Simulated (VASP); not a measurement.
# Na (Pm-3m) in VASP: single point with HSE06

Aim: the single point of Na with HSE06.

Everything below comes from runs of VASP 6.6.1. Logs are shortened: lines on timing, memory, paths and dates and some standing lists are left out, and cuts for length are marked.

## 1. The cell of the first run

Symmetry: Pm-3m, No. 221, cubic system. Conventional cell: a = 3.414 Å, b = 3.414 Å, c = 3.414 Å, α = 90.00°, β = 90.00°, γ = 90.00°. Na (site symmetry m-3m) has 6 Na at 3.41 Å within 4.5 Å.

This isn't the form of Na at room conditions, which is bcc.

## 2. Single point, HSE06

Contents of POSCAR:

```
Na
1.0
    3.4144329941      0.0000000000      0.0000000000
    0.0000000000      3.4144329941      0.0000000000
    0.0000000000      0.0000000000      3.4144329941
Na
1
Direct
    0.0000000000      0.0000000000      0.0000000000
```

Contents of INCAR.step1:

```
PREC = Accurate
ENCUT = 400
EDIFF = 1E-5
ISMEAR = -1
SIGMA = 0.1
LREAL = False
LASPH = True
NELM = 120
ALGO = Normal
ISIF = 2
LWAVE = True
GGA = PE
NBANDS = 10
GGA_COMPAT = False
```

Contents of INCAR.step2:

```
PREC = Accurate
ENCUT = 400
EDIFF = 1E-6
ISMEAR = -1
SIGMA = 0.1
LREAL = False
LASPH = True
NELM = 120
ALGO = Normal
ISIF = 2
LWAVE = False
LCHARG = True
GGA = PE
LHFCALC = True
HFSCREEN = 0.2079
PRECFOCK = Normal
LELF = True
LVHAR = True
ISTART = 1
NBANDS = 10
GGA_COMPAT = False
```

Contents of KPOINTS:

```
regular mesh
0
Gamma
  5 5 5
```

Potentials or basis: VASP PAW PBE potentials, release 64 (Na_pv).

Launch:

```bash
$ cat potpaw_PBE.64/Na_pv/POTCAR > POTCAR
$ cp INCAR.step1 INCAR
$ mpirun -np 1 vasp_std > vasp.out
$ cp INCAR.step2 INCAR
$ mpirun -np 1 vasp_std > vasp.out
```

OUTCAR:

```text
PREC = Accurate
   ENCUT = 400
   EDIFF = 1E-6
   ISMEAR = -1
   LREAL = False
   LASPH = True
   NELM = 120
   ISIF = 2
   GGA = PE
   LHFCALC = True
   HFSCREEN = 0.2079
   PRECFOCK = Normal
   ISTART = 1

 ion  position               nearest neighbor table
   1  0.000  0.000  0.000-

  LATTYP: Found a simple cubic cell.
 ALAT       =     3.4144329941

  Lattice vectors:

 A1 = (   3.4144329941,   0.0000000000,   0.0000000000)
 A2 = (   0.0000000000,   3.4144329941,   0.0000000000)
 A3 = (   0.0000000000,   0.0000000000,   3.4144329941)

Analysis of symmetry for initial positions (statically):
=====================================================================
 Subroutine PRICEL returns:
 Original cell was already a primitive cell.

 Routine SETGRP: Setting up the symmetry group for a
 simple cubic supercell.

 Subroutine GETGRP returns: Found 48 space group operations
 (whereof 48 operations were pure point group operations)
 out of a pool of 48 trial point group operations.

The static configuration has the point symmetry O_h .

Analysis of symmetry for dynamics (positions and initial velocities):
=====================================================================
 Subroutine PRICEL returns:
 Original cell was already a primitive cell.

 Routine SETGRP: Setting up the symmetry group for a
 simple cubic supercell.

 Subroutine GETGRP returns: Found 48 space group operations
 (whereof 48 operations were pure point group operations)
 out of a pool of 48 trial point group operations.

The dynamic configuration has the point symmetry O_h .

 Subroutine INISYM returns: Found 48 space group operations
 (whereof 48 operations are pure point group operations),
 and found     1 'primitive' translations

----------------------------------------------------------------------------------------

                                     Primitive cell

  volume of cell :      39.8067

  direct lattice vectors                    reciprocal lattice vectors
     3.414432994  0.000000000  0.000000000     0.292874396  0.000000000  0.000000000
     0.000000000  3.414432994  0.000000000     0.000000000  0.292874396  0.000000000
     0.000000000  0.000000000  3.414432994     0.000000000  0.000000000  0.292874396

[... 74 lines left out ...]
   POTIM  = 0.5000    time-step for ionic-motion
   TEBEG  =    0.0;   TEEND  =   0.0 temperature during run
   PSTRESS=    0.0 pullay stress
   NELECT =       7.0000    total number of electrons
   NUPDOWN=      -1.0000    fix difference up-down
   EMIN   =  10.00;   EMAX   =-10.00  energy-range for DOS
   EFERMI =   0.00;   METHOD = LEGACY
   ISMEAR =    -1;   SIGMA  =   0.10  broadening in eV -4-tet -1-fermi 0-gaus
   EFERMI_NEDOS =   21; number of points for ismear=-14 and -15
   IALGO  =     38    algorithm
   IMIX   =      1    mixing-type and parameters
     AMIX     =   0.40;   BMIX     =  1.00
     AMIX_MAG =   1.60;   BMIX_MAG =  1.00
  volume/ion in A,a.u.               =      39.81       268.63
  Fermi-wavevector in a.u.,A,eV,Ry     =   0.917182  1.733223 11.445535  0.841223
  Thomas-Fermi vector in A             =   2.042122
   LORBIT       =      0    0 simple, 1 ext, 2 COOP (PROOUT), +10 PAW based schemes
   GGA     = PE    functional components
   LHFCALC =     T    Hartree Fock is set to
   PRECFOCK=normal    Normal, Fast or Accurate (Low or Medium for compatibility)
   ENCUT4O =  -1.0   cutoff for four orbital integrals eV
   NKREDX  =     1    reduce k-point grid by
   NKREDY  =     1    reduce k-point grid by
   NKREDZ  =     1    reduce k-point grid by
   AEXX    =    0.2500 exact exchange contribution
   HFSCREEN=    0.2079 screening length (either q_TF or 0.3 A-1)
   HFSCREENC=   0.2079 screening length for correlation (either q_TF or 0.3 A-1)
   ENCUTFOCK=  -1.0 apply spherical cutoff to Coloumb kernel
   IVDW    =     0    specifies the selected vdW correction
   LEPSILON=     F    determine dielectric tensor
   LRPA    =     F    only Hartree local field effects (RPA)
 non-spin polarized calculation
  energy-cutoff  :      400.00
  volume of cell :       39.81
 maximum number of plane-waves:       739
 NGX is ok and might be reduce to    24

 number of electron       7.0000008 magnetization

 Free energy of the ion-electron system (eV)
  ---------------------------------------------------
  ext. energy  EPLUGINS =         0.00000000
  ---------------------------------------------------
  free energy    TOTEN  =        -1.27178673 eV

  energy without entropy =       -1.24876245  energy(sigma->0) =       -1.26027459

 E-fermi :   0.0347     XC(G=0):  -5.3735

 val. band max:       -0.4370027691   @ k =   0.4000   0.2000   0.0000
 cond. band min:       0.1510704008   @ k =   0.4000   0.2000   0.2000
 fundamental gap:      0.5880731699
 Fermi energy:         0.0347198162

 k-point     1 :       0.0000    0.0000    0.0000
  band No.  band energies     occupation
      1     -27.9772      2.00000
      2     -27.9772      2.00000
      3     -27.9772      2.00000
      4      -3.5209      2.00000
      5       8.8811      0.00000
      6       8.8811      0.00000
      7      10.1851      0.00000
      8      10.1851      0.00000
      9      10.1851      0.00000
     10      13.0592      0.00000
[... 105 lines left out ...]
 k-point    10 :       0.4000    0.4000    0.4000
  band No.  band energies     occupation
      1     -28.0067      2.00000
      2     -28.0061      2.00000
      3     -28.0061      2.00000
      4       3.4078      0.00000
      5       5.6367      0.00000
      6       5.6367      0.00000
      7       6.8542      0.00000
      8       8.0709      0.00000
      9       8.0709      0.00000
     10      10.0332      0.00000

------------------------ aborting loop because EDIFF is reached ----------------------------------------

  FORCE on cell =-STRESS in cart. coord.  units (eV):
  Direction    XX          YY          ZZ          XY          YZ          ZX
  --------------------------------------------------------------------------------------
  -------------------------------------------------------------------------------------
  Total       -0.0132887     -0.0132887     -0.0132887     -0.0000000     -0.0000000      0.0000000
  in kB       -0.5348558     -0.5348558     -0.5348558     -0.0000000     -0.0000000      0.0000000
  external PRESSURE =      -0.5348558 kB  Pullay stress =       0.0000000 kB

 VOLUME and BASIS-vectors are now :
 -----------------------------------------------------------------------------
  energy-cutoff  :      400.00
  volume of cell :       39.81
      direct lattice vectors                 reciprocal lattice vectors
     3.414432994  0.000000000  0.000000000     0.292874396  0.000000000  0.000000000
     0.000000000  3.414432994  0.000000000     0.000000000  0.292874396  0.000000000
     0.000000000  0.000000000  3.414432994     0.000000000  0.000000000  0.292874396

 POSITION                                       TOTAL-FORCE (eV/Angst)
 -----------------------------------------------------------------------------------
      0.00000      0.00000      0.00000         0.000000      0.000000      0.000000
 -----------------------------------------------------------------------------------
    total drift:                                0.000004      0.000001      0.000008

  FREE ENERGIE OF THE ION-ELECTRON SYSTEM (eV)
  ---------------------------------------------------
  free  energy   TOTEN  =        -1.2717867257 eV

  energy  without entropy=       -1.2487624470  energy(sigma->0) =       -1.26027459
```

It took 64 s on 1 thread of Intel Xeon 8481C, shared host; peak memory 0.23 GiB.

What came out:

```
Free energy            : -1.2718 eV
Pressure               : -0.1 GPa
Band gap on the k mesh : zero (an odd number of electrons rules out a gap without spin polarisation)
```

Caveat: the k points lie up to 0.37 Å⁻¹ apart, too coarse for converged energies and pressures of a metal; the PAW data sets were made with another functional, which shifts forces and pressure a little.

The gap in the log of VASP goes by the Fermi energy; the results here count the filled bands.